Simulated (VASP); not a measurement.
# HfB2 (P6/mmm) in VASP: a series of runs

HfB2 is run at these levels: PBE+D4, BLYP+D3(BJ), RPBE, r2SCAN; tasks: single point.

All numbers are computed with VASP 6.6.1; they aren't measurements. Logs are shortened: lines on timing, memory, paths and dates and some standing lists are left out, and cuts for length are marked.

**1. The cell of the first run**

Symmetry: P6/mmm, No. 191, hexagonal system. Conventional cell: a = 3.168 Å, b = 3.168 Å, c = 3.490 Å, α = 90.00°, β = 90.00°, γ = 120.00°. Within 3.3 Å of Hf (site symmetry 6/mmm) lie 12 B at 2.53 Å and 6 Hf at 3.17 Å. B (site symmetry -6m2) has 3 B at 1.83 Å within 2.4 Å.

**2. Single point, PBE+D4 (volume scaled by 1.04)**

Contents of INCAR:

```
PREC = Accurate ; ENCUT = 520
EDIFF = 1E-6 ; ISMEAR = 0
SIGMA = 0.05 ; LREAL = F
LASPH = T ; NELM = 100
ALGO = Normal ; ISIF = 2
LWAVE = F ; LCHARG = T
GGA = PE ; IVDW = 13
LELF = T ; LVHAR = T
NBANDS = 15
```

Contents of KPOINTS:

```
Automatic mesh
0
Gamma
  8 8 8
```

Contents of POSCAR:

```
HfB2
1.0
    3.1677968760      0.0000000000      0.0000000000
   -1.5838984380      2.7433925686      0.0000000000
    0.0000000000      0.0000000000      3.4901295829
Hf B
1 2
Direct
    0.0000000000      0.0000000000      0.0000000000
    0.3333333333      0.6666666667      0.5000000000
    0.6666666667      0.3333333333      0.5000000000
```

Potentials or basis: VASP PAW PBE potentials, release 64 (Hf_pv, B).

Started as:

```sh
$ cat potpaw_PBE.64/Hf_pv/POTCAR potpaw_PBE.64/B/POTCAR > POTCAR
$ mpirun -np 1 vasp_std > vasp.out
```

OUTCAR:

```text
PREC = Accurate
   ENCUT = 520
   EDIFF = 1E-6
   ISMEAR = 0
   LREAL = F
   LASPH = T
   NELM = 100
   ISIF = 2
   GGA = PE
   IVDW = 13

 ion  position               nearest neighbor table
   1  0.000  0.000  0.000-   2 2.53   3 2.53   2 2.53   3 2.53   2 2.53   2 2.53   3 2.53   3 2.53
                             3 2.53   3 2.53   2 2.53   2 2.53
   2  0.333  0.667  0.500-   3 1.83   3 1.83   3 1.83   1 2.53   1 2.53   1 2.53   1 2.53   1 2.53
                             1 2.53
   3  0.667  0.333  0.500-   2 1.83   2 1.83   2 1.83   1 2.53   1 2.53   1 2.53   1 2.53   1 2.53
                             1 2.53

  LATTYP: Found a hexagonal cell.
 ALAT       =     3.1677968760
 C/A-ratio  =     1.1017529594

  Lattice vectors:

 A1 = (   3.1677968760,   0.0000000000,   0.0000000000)
 A2 = (  -1.5838984380,   2.7433925686,   0.0000000000)
 A3 = (   0.0000000000,   0.0000000000,   3.4901295829)

Analysis of symmetry for initial positions (statically):
=====================================================================
 Subroutine PRICEL returns:
 Original cell was already a primitive cell.

 Routine SETGRP: Setting up the symmetry group for a
 hexagonal supercell.

 Subroutine GETGRP returns: Found 24 space group operations
 (whereof 24 operations were pure point group operations)
 out of a pool of 24 trial point group operations.

The static configuration has the point symmetry D_6h.

Analysis of symmetry for dynamics (positions and initial velocities):
=====================================================================
 Subroutine PRICEL returns:
 Original cell was already a primitive cell.

 Routine SETGRP: Setting up the symmetry group for a
 hexagonal supercell.

 Subroutine GETGRP returns: Found 24 space group operations
 (whereof 24 operations were pure point group operations)
 out of a pool of 24 trial point group operations.

The dynamic configuration has the point symmetry D_6h.

 Subroutine INISYM returns: Found 24 space group operations
 (whereof 24 operations are pure point group operations),
 and found     1 'primitive' translations

----------------------------------------------------------------------------------------

                                     Primitive cell

  volume of cell :      30.3310

  direct lattice vectors                    reciprocal lattice vectors
     3.167796876  0.000000000  0.000000000     0.315676806  0.182256089  0.000000000
    -1.583898438  2.743392569  0.000000000     0.000000000  0.364512178  0.000000000
     0.000000000  0.000000000  3.490129583     0.000000000  0.000000000  0.286522313

  length of vectors
     3.167796876  3.167796876  3.490129583     0.364512178  0.364512178  0.286522313

  position of ions in fractional coordinates (direct lattice)
     0.000000000  0.000000000  0.000000000
     0.333333333  0.666666667  0.500000000
     0.666666667  0.333333333  0.500000000

  ion indices of the primitive-cell ions
   primitive index   ion index
                 1           1
                 2           2
                 3           3

----------------------------------------------------------------------------------------

 KPOINTS: Automatic mesh

Automatic generation of k-mesh.
 Grid dimensions read from file:
 generate k-points for:    8    8    8

 Generating k-lattice:

  Cartesian coordinates                     Fractional coordinates (reciprocal lattice)
     0.039459601  0.022782011  0.000000000     0.125000000 -0.000000000  0.000000000
     0.000000000  0.045564022  0.000000000     0.000000000  0.125000000  0.000000000
     0.000000000  0.000000000  0.035815289     0.000000000  0.000000000  0.125000000

  Length of vectors
     0.045564022  0.045564022  0.035815289

  Shift w.r.t. Gamma in fractional coordinates (k-lattice)
     0.000000000  0.000000000  0.000000000

 Subroutine IBZKPT returns following result:
 ===========================================

 Found     50 irreducible k-points:

 Following reciprocal coordinates:
            Coordinates               Weight
  0.000000  0.000000  0.000000      1.000000
  0.125000  0.000000  0.000000      6.000000
  0.250000  0.000000  0.000000      6.000000
  0.375000  0.000000  0.000000      6.000000
  0.500000  0.000000  0.000000      3.000000
  0.125000  0.125000  0.000000      6.000000
[... 16 lines left out ...]
  0.250000  0.000000  0.250000     12.000000
  0.375000  0.000000  0.250000     12.000000
 [... further k-points ...]
   k-points           NKPTS =     50   k-points in BZ     NKDIM =     50   number of bands    NBANDS=     15
   number of dos      NEDOS =    301   number of ions     NIONS =      3
   total plane-waves  NPLWV =  16128
   dimension x,y,z NGX =    24 NGY =   24 NGZ =   28
   dimension x,y,z NGXF=    48 NGYF=   48 NGZF=   56
   ions per type =               1   2
   NGX,Y,Z   is equivalent  to a cutoff of  12.60, 12.60, 13.34 a.u.
   NGXF,Y,Z  is equivalent  to a cutoff of  25.19, 25.19, 26.67 a.u.
 SYSTEM =  unknown system
   PREC   = accura    normal or accurate (medium, high low for compatibility)
   ISTART =      0    job   : 0-new  1-cont  2-samecut
   ICHARG =      2    charge: 1-file 2-atom 10-const
   ISPIN  =      1    spin polarized calculation?
   LNONCOLLINEAR =      F non collinear calculations
   LSORBIT =      F    spin-orbit coupling
   LASPH  =      T    aspherical Exc in radial PAW
   ENCUT  =  520.0 eV  38.22 Ry    6.18 a.u.   5.89  5.89  6.49*2*pi/ulx,y,z
   NELM   =    100;   NELMIN=  2; NELMDL= -5     # of ELM steps
   EDIFF  = 0.1E-05   stopping-criterion for ELM
   LREAL  =      F    real-space projection
   EDIFFG = 0.1E-04   stopping-criterion for IOM
   NSW    =      0    number of steps for IOM
   IBRION =     -1    ionic relax: 0-MD 1-quasi-New 2-CG
   NFREE  =      0    steps in history (QN), initial steepest desc. (CG)
   ISIF   =      2    stress and relaxation
   ISYM   =      2    0-nonsym 1-usesym 2-fastsym
   POTIM  = 0.5000    time-step for ionic-motion
   TEBEG  =    0.0;   TEEND  =   0.0 temperature during run
   PSTRESS=    0.0 pullay stress
   NELECT =      16.0000    total number of electrons
   NUPDOWN=      -1.0000    fix difference up-down
   EMIN   =  10.00;   EMAX   =-10.00  energy-range for DOS
   EFERMI =   0.00;   METHOD = LEGACY
   ISMEAR =     0;   SIGMA  =   0.05  broadening in eV -4-tet -1-fermi 0-gaus
   EFERMI_NEDOS =   21; number of points for ismear=-14 and -15
   IALGO  =     38    algorithm
   IMIX   =      4    mixing-type and parameters
     AMIX     =   0.40;   BMIX     =  1.00
     AMIX_MAG =   1.60;   BMIX_MAG =  1.00
  volume/ion in A,a.u.               =      10.11        68.23
  Fermi-wavevector in a.u.,A,eV,Ry     =   1.322775  2.499682 23.806561  1.749733
  Thomas-Fermi vector in A             =   2.452431
   LORBIT       =      0    0 simple, 1 ext, 2 COOP (PROOUT), +10 PAW based schemes
   GGA     = PE    functional components
   LHFCALC =     F    Hartree Fock is set to
   AEXX    =    0.0000 exact exchange contribution
   IVDW    =    13    specifies the selected vdW correction
   LEPSILON=     F    determine dielectric tensor
   LRPA    =     F    only Hartree local field effects (RPA)
 non-spin polarized calculation
 Gauss-broadening in eV      SIGMA  =   0.05
  energy-cutoff  :      520.00
  volume of cell :       30.33
 maximum number of plane-waves:       832
 NGX is ok and might be reduce to    24
   NGX = 11   NGY = 11   NGZ = 13

 number of electron      15.9999999 magnetization

 Free energy of the ion-electron system (eV)
  ---------------------------------------------------
  ext. energy  EPLUGINS =         0.00000000
  ---------------------------------------------------
  free energy    TOTEN  =       -26.38871786 eV

  energy without entropy =      -26.38806508  energy(sigma->0) =      -26.38839147

 E-fermi :   7.5040     XC(G=0): -12.5013

 val. band max:        7.3950902491   @ k =   0.1250   0.0000   0.3750
 cond. band min:       7.5113914208   @ k =   0.1250   0.1250   0.2500
 fundamental gap:      0.1163011717
 Fermi energy:         7.5040450475

 k-point     1 :       0.0000    0.0000    0.0000
  band No.  band energies     occupation
      1     -23.1776      2.00000
      2     -22.7060      2.00000
      3     -22.7060      2.00000
      4      -6.1252      2.00000
      5       4.5899      2.00000
      6       4.6122      2.00000
      7       4.6122      2.00000
      8       4.7722      2.00000
      9      11.4321      0.00000
     10      11.4321      0.00000
     11      12.1161      0.00000
     12      12.1161      0.00000
     13      12.2619      0.00000
     14      12.3669      0.00000
     15      12.3669      0.00000

 k-point     2 :       0.1250    0.0000    0.0000
  band No.  band energies     occupation
      1     -23.1602      2.00000
      2     -22.8138      2.00000
      3     -22.7300      2.00000
      4      -5.7987      2.00000
      5       3.7286      2.00000
      6       4.5120      2.00000
      7       4.5826      2.00000
      8       4.8947      2.00000
      9      10.3942      0.00000
     10      11.2025      0.00000
     11      11.2163      0.00000
     12      11.7564      0.00000
     13      13.1662      0.00000
     14      13.6242      0.00000
     15      14.2411      0.00000
[... 365 lines left out ...]
      3     -22.7759      2.00000
      4      -4.2278      2.00000
      5       1.6198      2.00000
      6       2.8907      2.00000
      7       4.0629      2.00000
      8       5.9193      2.00000
      9       8.9504      0.00000
     10       9.8088      0.00000
     11      12.6070      0.00000
     12      12.8361      0.00000
     13      13.1133      0.00000
     14      15.7649      0.00000
     15      16.6605      0.00000

 k-point    24 :       0.3750    0.0000    0.2500
  band No.  band energies     occupation
      1     -23.2865      2.00000
      2     -23.1901      2.00000
      3     -22.8315      2.00000
      4      -3.1803      2.00000
      5      -0.0520      2.00000
      6       3.4480      2.00000
      7       3.5724      2.00000
      8       4.8907      2.00000
      9       9.0791      0.00000
     10      11.2454      0.00000
     11      12.5580      0.00000
     12      13.3245      0.00000
     13      14.3750      0.00000
     14      15.9247      0.00000
     15      18.8287      0.00000

 [... further k-points ...]

------------------------ aborting loop because EDIFF is reached ----------------------------------------

  DFT-D4 for vdW energy calculation

  Edisp (eV):   -0.90497

  FORCE on cell =-STRESS in cart. coord.  units (eV):
  Direction    XX          YY          ZZ          XY          YZ          ZX
  --------------------------------------------------------------------------------------
  -------------------------------------------------------------------------------------
  Total      -1.85970    -1.85970    -1.81809     0.00000     0.00000     0.00000
  in kB     -98.23527   -98.23527   -96.03728     0.00000     0.00000     0.00000
  external pressure =      -97.50 kB  Pullay stress =        0.00 kB

 VOLUME and BASIS-vectors are now :
 -----------------------------------------------------------------------------
  energy-cutoff  :      520.00
  volume of cell :       30.33
      direct lattice vectors                 reciprocal lattice vectors
     3.167796876  0.000000000  0.000000000     0.315676806  0.182256089  0.000000000
    -1.583898438  2.743392569  0.000000000     0.000000000  0.364512178  0.000000000
     0.000000000  0.000000000  3.490129583     0.000000000  0.000000000  0.286522313

 POSITION                                       TOTAL-FORCE (eV/Angst)
 -----------------------------------------------------------------------------------
      0.00000      0.00000      0.00000        -0.000000      0.000000      0.000000
     -0.00000      1.82893      1.74506        -0.000000     -0.000000      0.000000
      1.58390      0.91446      1.74506         0.000000      0.000000      0.000000
 -----------------------------------------------------------------------------------
    total drift:                               -0.000000      0.000000      0.000000

  FREE ENERGIE OF THE ION-ELECTRON SYSTEM (eV)
  ---------------------------------------------------
  free  energy   TOTEN  =       -27.2936855111 eV

  energy  without entropy=      -27.2930327272  energy(sigma->0) =      -27.29335912
```

Wall time 12 s (1 thread of Intel Xeon 6975P-C, shared host); peak memory 0.16 GiB.

What came out:

| Quantity | Value |
| --- | --- |
| Free energy | -27.2937 eV |
| Pressure | -9.8 GPa |
| Band gap on the k mesh | zero (band 8 reaches 8.03 eV, above the bottom of band 9 at 7.51 eV) |
| Dispersion energy per atom | -0.302 eV |

Stress tensor (GPa, compression positive):
```
-9.82  0.00  0.00
 0.00 -9.82  0.00
 0.00  0.00 -9.60
```

Levels at points of the mesh, in eV from the Fermi level:
```csv
k point,band 6,band 7,band 8,band 9,band 10,band 11
"(0.00, 0.00, 0.00)",-2.89,-2.89,-2.73,3.93,3.93,4.61
"(0.50, 0.00, 0.00)",-4.01,-3.42,-2.80,2.09,2.68,5.44
"(0.00, 0.00, 0.50)",-1.21,-1.21,0.26,0.26,0.99,0.99
"(0.50, 0.00, 0.50)",-4.92,-4.63,-2.71,3.86,4.13,6.08
```

Caveat: spin-orbit coupling is left out, which moves the levels of the heavy elements; pairwise dispersion overbinds metals, which lowers pressure and volume.

**3. Single point, BLYP+D3(BJ) (volume scaled by 1.04)**

Contents of INCAR:

```
SYSTEM = HfB2
  AGGAC = 1.0
  AGGAX = 1.0
  ALDAC = 0.0
  ALDAX = 1.0
  ALGO = Normal
  EDIFF = 1E-7
  ENCUT = 520
  GGA = B5
  ISIF = 2
  ISMEAR = 0
  IVDW = 12
  LASPH = .TRUE.
  LCHARG = .FALSE.
  LREAL = .FALSE.
  LWAVE = .FALSE.
  NBANDS = 15
  NELM = 80
  PREC = Accurate
  SIGMA = 0.05
  VDW_A1 = 0.4298
  VDW_A2 = 4.2359
  VDW_S6 = 1.0
  VDW_S8 = 2.6996
```

Contents of KPOINTS:

```
k-points
0
G
  8 8 8
  0 0 0
```

Contents of POSCAR:

```
HfB2
1.0
    3.1408579344      0.0000000000      0.0000000000
   -1.5704289672      2.7200627609      0.0000000000
    0.0000000000      0.0000000000      3.5317980602
Hf B
1 2
Direct
    0.0000000000      0.0000000000      0.0000000000
    0.3333333333      0.6666666667      0.5000000000
    0.6666666667      0.3333333333      0.5000000000
```

Potentials or basis: VASP PAW PBE potentials, release 64 (Hf_pv, B).

Started as:

```sh
$ cat potpaw_PBE.64/Hf_pv/POTCAR potpaw_PBE.64/B/POTCAR > POTCAR
$ mpirun -np 1 vasp_std > vasp.out
```

Wall time 23 s (1 thread of Intel Xeon 6975P-C, shared host); peak memory 0.17 GiB.

Results (log left out):

- Free energy: -25.8483 eV
- Pressure: -9.1 GPa
- Band gap on the k mesh: zero (band 8 reaches 8.78 eV, above the bottom of band 9 at 8.01 eV)
- Dispersion energy per atom: -0.823 eV

Stress tensor (GPa, compression positive):
```
-9.19  0.00  0.00
 0.00 -9.19  0.00
 0.00  0.00 -8.95
```

Levels at points of the mesh, in eV from the Fermi level:
```tsv
k point	band 5	band 6	band 7	band 8	band 9	band 10	band 11	band 12
(0.00, 0.00, 0.00)	-2.88	-2.82	-2.77	-2.77	3.89	3.89	4.32	4.32
(0.50, 0.00, 0.00)	-8.95	-4.11	-3.36	-2.68	2.07	2.64	5.35	5.59
(0.00, 0.00, 0.50)	-8.12	-1.18	-1.18	0.51	0.51	0.99	0.99	1.89
(0.50, 0.00, 0.50)	-7.42	-4.81	-4.53	-2.51	3.84	4.19	6.04	6.69
```

Caveat: the PAW data sets were made with another functional, which shifts forces and pressure a little; spin-orbit coupling is left out, which moves the levels of the heavy elements; pairwise dispersion overbinds metals, which lowers pressure and volume.

(Continued in part 2 of 3.)
